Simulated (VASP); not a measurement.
## Al3BSb2: single point with PBE

The system is Al3BSb2.

```xyz
6
Lattice="2.1401 -9.2252 0.0000 2.1401 9.2252 0.0000 0.0000 0.0000 3.2854" Properties=species:S:1:pos:R:3 pbc="T T T"
Al    2.1401    7.8521    1.6427
Al    2.1401   -7.8521    1.6427
Al    2.1401    0.0000    0.0000
B     0.0000    0.0000    0.0000
Sb    2.1401   -3.0655    1.6427
Sb    2.1401    3.0655    1.6427
```

The cell was generated, and may not be a known phase.

```
Program                : VASP 6.6.1
Task                   : single point
Functional             : PBE
Potentials or basis    : VASP PAW PBE potentials, release 64 (Al, B, Sb)
Cutoff                 : 520 eV
k mesh                 : 8 × 8 × 10
Occupations            : gaussian, width 0.1 eV
Spin                   : no spin polarisation
Dipole correction      : no
Further INCAR settings : ALGO = Normal; EDIFF = 1e-06; NBANDS = 20
```

```yaml
Pressure: 0.1 GPa
Largest_force: 0.026 eV/Å
Band_gap_on_the_k_mesh: zero (bands 11 and 12 overlap by 4.28 eV)
```

Forces in eV/Å, atoms in the order of the input:
```
Al   0.000  0.024  0.000
Al   0.000 -0.024  0.000
Al   0.000  0.000  0.000
B    0.000  0.000  0.000
Sb   0.000 -0.026  0.000
Sb   0.000  0.026  0.000
```

Levels at points of the mesh, in eV from the Fermi level:
```csv
k point,band 7,band 8,band 9,band 10,band 11,band 12,band 13,band 14,band 15,band 16
"(0.00, 0.00, 0.00)",-1.69,-1.46,-0.59,-0.37,0.35,1.33,2.11,3.35,3.59,3.60
"(0.50, 0.00, 0.00)",-2.93,-2.23,-0.63,-0.22,1.99,3.76,3.80,4.17,4.31,4.78
"(0.50, 0.50, 0.00)",-1.29,-1.28,-0.97,-0.95,-0.59,1.64,3.22,3.30,3.67,4.06
"(0.00, 0.00, 0.50)",-2.17,-1.47,-1.42,-1.25,-0.20,-0.11,1.26,1.42,2.93,3.23
"(0.50, 0.00, 0.50)",-3.21,-3.01,-2.89,-2.56,-2.46,-0.76,0.92,1.49,2.02,2.95
"(0.50, 0.50, 0.50)",-2.68,-2.17,-2.03,-0.47,0.16,0.32,1.41,1.61,2.49,2.80
```

Run time: 4.1 min on 1 thread of Intel(R) Xeon(R) 6975P-C (Granite Rapids) (shared host), peak memory 0.55 GiB.

Caveat: spin-orbit coupling is left out, which moves the levels of the heavy elements.
